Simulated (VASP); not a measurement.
# SrFe2RhF4 (an interface model) in VASP: single point with PBEsol+U

Aim: the single point of SrFe2RhF4 (an interface model) with PBEsol+U.

Everything below comes from runs of VASP 6.6.1. Logs are shortened: lines on timing, memory, paths and dates and some standing lists are left out, and cuts for length are marked.

## Step 1: The cell of the first run

The cell holds layers of an interface, 8 atoms: a = 4.154 Å, b = 3.417 Å, c = 8.526 Å, α = 88.15°, β = 90.83°, γ = 91.59°.

## Step 2: Single point, PBEsol+U, collinear spin, ferrimagnetic start

Input file INCAR:

```
SYSTEM = SrFe2RhF4
PREC     = Accurate       ! precision mode
ENCUT    = 520            ! plane-wave cutoff, eV
EDIFF    = 1E-6           ! SCF threshold, eV
ISMEAR   = 1              ! smearing method
SIGMA    = 0.0115         ! smearing width, eV
LREAL    = .False.        ! projectors in reciprocal space
LASPH    = .True.         ! aspherical terms in the spheres
NELM     = 150            ! most SCF steps
ALGO     = Fast           ! electronic algorithm
ISIF     = 2              ! what is computed and relaxed
LWAVE    = .False.        ! write WAVECAR
LCHARG   = .False.        ! write CHGCAR
ISPIN    = 2              ! spin polarisation
MAGMOM   = 3.5 -3.4 0 0 0 0 0 0.7 ! initial moments
LORBIT   = 11             ! projections on sites
LMAXMIX  = 4              ! l up to which the mixer works
LDAU     = .True.         ! DFT+U
LDAUTYPE = 2            
LDAUL    = 2 -1 -1 -1     ! shell
LDAUU    = 2.05 0 0 0     ! U, eV
LDAUJ    = 0 0 0 0      
LDAUPRINT= 1            
GGA      = PS             ! functional
NBANDS   = 48             ! bands
```

Input file KPOINTS:

```
Automatic mesh
0
Gamma
  4 5 2
  0.5 0 0.5
```

Input file POSCAR:

```
SrFe2RhF4
1.0
    4.1539440000     -0.0568940000     -0.0295350000
   -0.0474260000      3.4160510000      0.0556050000
   -0.0603870000      0.1363860000      8.5247310000
Fe F Sr Rh
2 4 1 1
Direct
    0.5306910000      0.6630880000      0.5322740000
    0.0183430000      0.1636240000      0.2367850000
    0.8210590000      0.6757270000      0.1153350000
    0.3266460000      0.1613970000      0.0529340000
    0.2208510000      0.6624230000      0.3545920000
    0.7319300000      0.1741270000      0.4130440000
    0.8600830000      0.7604510000      0.8951370000
    0.3669480000      0.2520370000      0.6991830000
```

Potentials or basis: VASP PAW PBE potentials, release 64 (Fe, F, Sr_sv, Rh_pv).

Launch:

```
$ cat potpaw_PBE.64/Fe/POTCAR potpaw_PBE.64/F/POTCAR potpaw_PBE.64/Sr_sv/POTCAR potpaw_PBE.64/Rh_pv/POTCAR > POTCAR
$ mpirun -np 1 vasp_std > vasp.out
```

OUTCAR:

```text
SYSTEM = SrFe2RhF4
   PREC = Accurate
   ENCUT = 520
   EDIFF = 1E-6
   ISMEAR = 1
   LREAL = .False.
   LASPH = .True.
   NELM = 150
   ISIF = 2
   ISPIN = 2
   LORBIT = 11
   GGA = PS

 ion  position               nearest neighbor table
   1  0.531  0.663  0.532-   5 1.97   8 2.08   6 2.15   6 2.18   8 2.61   7 3.39
   2  0.018  0.164  0.237-   6 1.93   4 2.04   3 2.13   5 2.14   5 2.15   3 2.18   7 3.31   7 3.57

   3  0.821  0.676  0.115-   7 1.90   2 2.13   2 2.18
   4  0.327  0.161  0.053-   2 2.04   7 2.71   7 3.00   7 3.12   7 3.25
   5  0.221  0.662  0.355-   1 1.97   2 2.14   2 2.15
   6  0.732  0.174  0.413-   2 1.93   1 2.15   1 2.18
   7  0.860  0.760  0.895-   3 1.90   4 2.71   4 3.00   8 3.12   4 3.12   8 3.13   8 3.15   4 3.25
                             8 3.28   2 3.31   1 3.39   2 3.57
   8  0.367  0.252  0.699-   1 2.08   1 2.61   7 3.12   7 3.13   7 3.15   7 3.28

  LATTYP: Found a triclinic cell.
 ALAT       =     3.4168326819
 B/A-ratio  =     3.1469866747
 C/A-ratio  =     1.2158741668
 COS(alpha) =     0.0061698876
 COS(beta)  =     0.0276857662
 COS(gamma) =     0.6098678316

  Lattice vectors:

 A1 = (  -0.0474260000,   3.4160510000,   0.0556050000)
 A2 = (  -0.0344650000,   6.6957160000,  -8.4135210000)
 A3 = (  -4.1539440000,   0.0568940000,   0.0295350000)

Analysis of symmetry for initial positions (statically):
=====================================================================
 Subroutine PRICEL returns:
 Original cell was already a primitive cell.

 Routine SETGRP: Setting up the symmetry group for a
 triclinic supercell.

 Subroutine GETGRP returns: Found  1 space group operations
 (whereof  1 operations were pure point group operations)
 out of a pool of  2 trial point group operations.

The static configuration has the point symmetry C_1 .

Analysis of symmetry for dynamics (positions and initial velocities):
=====================================================================
 Subroutine PRICEL returns:
 Original cell was already a primitive cell.

 Routine SETGRP: Setting up the symmetry group for a
 triclinic supercell.

 Subroutine GETGRP returns: Found  1 space group operations
 (whereof  1 operations were pure point group operations)
 out of a pool of  2 trial point group operations.

The dynamic configuration has the point symmetry C_1 .

Analysis of structural, dynamic, and magnetic symmetry:
=====================================================================
 Subroutine PRICEL returns:
 Original cell was already a primitive cell.

 Routine SETGRP: Setting up the symmetry group for a
 triclinic supercell.

 Subroutine GETGRP returns: Found  1 space group operations
 (whereof  1 operations were pure point group operations)
 out of a pool of  2 trial point group operations.

The overall configuration has the point symmetry C_1 .

 Subroutine INISYM returns: Found  1 space group operations
 (whereof  1 operations are pure point group operations),
 and found     1 'primitive' translations

----------------------------------------------------------------------------------------

                                     Primitive cell

  volume of cell :     120.9064

  direct lattice vectors                    reciprocal lattice vectors
[... 166 lines left out ...]
  o =  0.9569  v = -0.3218 -0.4778 -0.2599 -0.2436  0.7357  0.0000  0.0000  0.0000  0.0000  0.0000      0.0000  0.0000  0.0000  0.0000  0.0000  0.0000  0.0000  0.0000  0.0000  0.0000
  o =  0.9616  v = -0.8054 -0.2329 -0.1326  0.0877 -0.5214  0.0000  0.0000  0.0000  0.0000  0.0000      0.0000  0.0000  0.0000  0.0000  0.0000  0.0000  0.0000  0.0000  0.0000  0.0000
  o =  0.9637  v =  0.0898  0.2649 -0.8759  0.3918  0.0316  0.0000  0.0000  0.0000  0.0000  0.0000      0.0000  0.0000  0.0000  0.0000  0.0000  0.0000  0.0000  0.0000  0.0000  0.0000
  o =  0.9736  v =  0.2383 -0.6266  0.1589  0.7248 -0.0066  0.0000  0.0000  0.0000  0.0000  0.0000      0.0000  0.0000  0.0000  0.0000  0.0000  0.0000  0.0000  0.0000  0.0000  0.0000
  o =  0.9868  v = -0.4277  0.5046  0.3498  0.5041  0.4312  0.0000  0.0000  0.0000  0.0000  0.0000      0.0000  0.0000  0.0000  0.0000  0.0000  0.0000  0.0000  0.0000  0.0000  0.0000

atom =   2  type =  1  l = 2

 onsite density matrix

spin component  1

  0.0508  0.0141 -0.0195 -0.0281 -0.0356
  0.0141  0.0601  0.0127  0.0147  0.0173
 -0.0195  0.0127  0.1884  0.1875  0.2551
 -0.0281  0.0147  0.1875  0.4586  0.3342
 -0.0356  0.0173  0.2551  0.3342  0.4570

spin component  2

  0.9740  0.0122  0.0006  0.0014 -0.0006
  0.0122  0.9820  0.0007 -0.0001 -0.0004
  0.0006  0.0007  0.9680 -0.0168  0.0055
  0.0014 -0.0001 -0.0168  0.9860 -0.0239
 -0.0006 -0.0004  0.0055 -0.0239  0.9701

 occupancies and eigenvectors

  o =  0.0333  v =  0.0794  0.0279 -0.8235 -0.0701  0.5566  0.0000  0.0000  0.0000  0.0000  0.0000      0.0000  0.0000  0.0000  0.0000  0.0000  0.0000  0.0000  0.0000  0.0000  0.0000
  o =  0.0370  v =  0.8138 -0.5742  0.0816  0.0105  0.0348  0.0000  0.0000  0.0000  0.0000  0.0000      0.0000  0.0000  0.0000  0.0000  0.0000  0.0000  0.0000  0.0000  0.0000  0.0000
  o =  0.0703  v =  0.5718  0.8175  0.0616  0.0069 -0.0305  0.0000  0.0000  0.0000  0.0000  0.0000      0.0000  0.0000  0.0000  0.0000  0.0000  0.0000  0.0000  0.0000  0.0000  0.0000
  o =  0.1453  v =  0.0366 -0.0206 -0.3978  0.7709 -0.4956  0.0000  0.0000  0.0000  0.0000  0.0000      0.0000  0.0000  0.0000  0.0000  0.0000  0.0000  0.0000  0.0000  0.0000  0.0000
  o =  0.9289  v = -0.0555  0.0288  0.3914  0.6329  0.6651  0.0000  0.0000  0.0000  0.0000  0.0000      0.0000  0.0000  0.0000  0.0000  0.0000  0.0000  0.0000  0.0000  0.0000  0.0000
  o =  0.9504  v =  0.0000  0.0000  0.0000  0.0000  0.0000  0.0373 -0.0141 -0.4032 -0.6349 -0.6578      0.0000  0.0000  0.0000  0.0000  0.0000  0.0000  0.0000  0.0000  0.0000  0.0000
  o =  0.9635  v =  0.0000  0.0000  0.0000  0.0000  0.0000  0.1366 -0.0478 -0.8220 -0.0382  0.5495      0.0000  0.0000  0.0000  0.0000  0.0000  0.0000  0.0000  0.0000  0.0000  0.0000
  o =  0.9652  v =  0.0000  0.0000  0.0000  0.0000  0.0000  0.7975 -0.5855  0.1396  0.0123 -0.0395      0.0000  0.0000  0.0000  0.0000  0.0000  0.0000  0.0000  0.0000  0.0000  0.0000
  o =  0.9908  v =  0.0000  0.0000  0.0000  0.0000  0.0000  0.5853  0.8091  0.0505 -0.0151 -0.0005      0.0000  0.0000  0.0000  0.0000  0.0000  0.0000  0.0000  0.0000  0.0000  0.0000
  o =  1.0102  v =  0.0000  0.0000  0.0000  0.0000  0.0000 -0.0363 -0.0111  0.3738 -0.7714  0.5136      0.0000  0.0000  0.0000  0.0000  0.0000  0.0000  0.0000  0.0000  0.0000  0.0000

 number of electron      68.9999993 magnetization       0.9998888

 Free energy of the ion-electron system (eV)
  ---------------------------------------------------
  ext. energy  EPLUGINS =         0.00000000
  ---------------------------------------------------
  free energy    TOTEN  =       -43.54236076 eV

  energy without entropy =      -43.54236076  energy(sigma->0) =      -43.54236076

 E-fermi :   3.5669     XC(G=0): -10.3754

 val. band max:        3.4333948905   @ k =  -0.3750  -0.4000   0.2500
 cond. band min:       3.6452637862   @ k =   0.1250   0.4000   0.2500
 fundamental gap:      0.2118688957
 Fermi energy:         3.5669194387

 spin component 1

 k-point     1 :       0.1250    0.0000    0.2500
  band No.  band energies     occupation
      1     -42.6409      1.00000
      2     -42.1433      1.00000
      3     -42.0657      1.00000
      4     -31.2011      1.00000
      5     -21.8303      1.00000
      6     -21.1883      1.00000
[... 969 lines left out ...]
     45       9.4341      0.00000
     46       9.8974      0.00000
 Fermi energy:         3.5669194387

 spin component 2

 k-point     1 :       0.1250    0.0000    0.2500
  band No.  band energies     occupation
      1     -41.8784      1.00000
      2     -41.5233      1.00000
      3     -41.4445      1.00000
      4     -31.1827      1.00000
      5     -21.9123      1.00000
      6     -21.2137      1.00000
[... 969 lines left out ...]
     45       9.6033      0.00000
     46      10.2967      0.00000
 [bands above 46 left out]

------------------------ aborting loop because EDIFF is reached ----------------------------------------

  FORCE on cell =-STRESS in cart. coord.  units (eV):
  Direction    XX          YY          ZZ          XY          YZ          ZX
  --------------------------------------------------------------------------------------
  -------------------------------------------------------------------------------------
  Total       -0.4288157      1.1098494     16.3804529      2.5778511     -5.4263836     -2.0491696
  in kB       -5.6824004     14.7070374    217.0636286     34.1600885    -71.9070786    -27.1543285
  external PRESSURE =      75.3627552 kB  Pullay stress =       0.0000000 kB

 VOLUME and BASIS-vectors are now :
 -----------------------------------------------------------------------------
  energy-cutoff  :      520.00
  volume of cell :      120.91
      direct lattice vectors                 reciprocal lattice vectors
     4.153944000 -0.056894000 -0.029535000     0.240792239  0.003316085  0.001652657
    -0.047426000  3.416051000  0.055605000     0.003978100  0.292866716 -0.004657355
    -0.060387000  0.136386000  8.524731000     0.000808307 -0.001898818  0.117341859

 POSITION                                       TOTAL-FORCE (eV/Angst)
 -----------------------------------------------------------------------------------
      2.14087      2.30754      4.55869         0.773063      2.151417     -1.727817
      0.05414      0.59020      2.02708         0.978063      0.136618     -0.194433
      3.37162      2.27733      0.99652        -0.423302     -1.098384      6.811847
      1.34602      0.53998      0.45058        -0.801363      0.068786     -0.048518
      0.86457      2.29867      3.05311        -0.085325      0.083087     -0.444847
      3.00720      0.60952      3.50915        -0.102000     -0.043700     -0.252670
      3.48262      2.67089      7.64768         0.661757      0.864641     -6.089418
      1.47011      0.93545      5.96352        -1.000893     -2.162464      1.945856
 -----------------------------------------------------------------------------------
    total drift:                               -0.000647     -0.001928      0.001971

  FREE ENERGIE OF THE ION-ELECTRON SYSTEM (eV)
  ---------------------------------------------------
  free  energy   TOTEN  =       -43.5423607627 eV

  energy  without entropy=      -43.5423607627  energy(sigma->0) =      -43.54236076

 total charge

# of ion       s       p       d       tot
------------------------------------------
    1        0.424   0.404   6.069   6.897
    2        0.253   0.311   6.074   6.639
    3        1.749   4.402   0.000   6.152
    4        1.735   4.314   0.000   6.048
    5        1.735   4.344   0.000   6.079
    6        1.738   4.345   0.000   6.083
    7        2.036   5.792   0.395   8.222
    8        0.460   6.089   7.389  13.938
--------------------------------------------------
tot         10.131  30.001  19.927  60.059

 magnetization (x)

# of ion       s       p       d       tot
------------------------------------------
    1        0.042   0.020   3.592   3.653
    2       -0.019  -0.014  -3.662  -3.695
    3       -0.004  -0.038   0.000  -0.042
    4       -0.001  -0.033   0.000  -0.034
    5       -0.001   0.006   0.000   0.004
    6        0.001  -0.012   0.000  -0.011
    7        0.003   0.008   0.017   0.029
    8        0.005   0.026   0.843   0.873
--------------------------------------------------
tot          0.026  -0.040   0.790   0.777
```

Wall time 3.6 min (1 thread of Intel Xeon 6975P-C (Granite Rapids), shared host); peak memory 0.39 GiB.

What came out:

- Free energy: -43.5424 eV
- Pressure: 7.5 GPa
- Largest force: 6.913 eV/Å
- Band gap on the k mesh: 0.21 eV (least direct gap 0.31 eV)
- Net moment: 1.00 μB per cell
- Site moments: Fe +3.65, -3.69; F -0.04, -0.03, +0.00, -0.01; Sr +0.03; Rh +0.87 μB
- Valence electrons inside the program's atomic spheres: Fe 6.90, 6.64; F 6.15, 6.05, 6.08 (each value once); Sr 8.22; Rh 13.94

Forces on the atoms (eV/Å):
```
Fe   0.773  2.151 -1.728
Fe   0.978  0.137 -0.194
F   -0.423 -1.098  6.812
F   -0.801  0.069 -0.049
F   -0.085  0.083 -0.445
F   -0.102 -0.044 -0.253
Sr   0.662  0.865 -6.089
Rh  -1.001 -2.162  1.946
```

Eigenvalues of the final occupation matrices:
| site | spin | trace | eigenvalues |
| --- | --- | --- | --- |
| site 1 d | 1 | 4.84 | 0.96 0.96 0.96 0.97 0.99 |
| site 1 d | 2 | 1.25 | 0.11 0.16 0.27 0.30 0.41 |
| site 2 d | 1 | 1.21 | 0.03 0.04 0.07 0.15 0.93 |
| site 2 d | 2 | 4.88 | 0.95 0.96 0.97 0.99 1.01 |

Caveat: the PAW data sets were made with another functional, which shifts forces and pressure a little. The state reached can hang on the start; a lower one may exist.
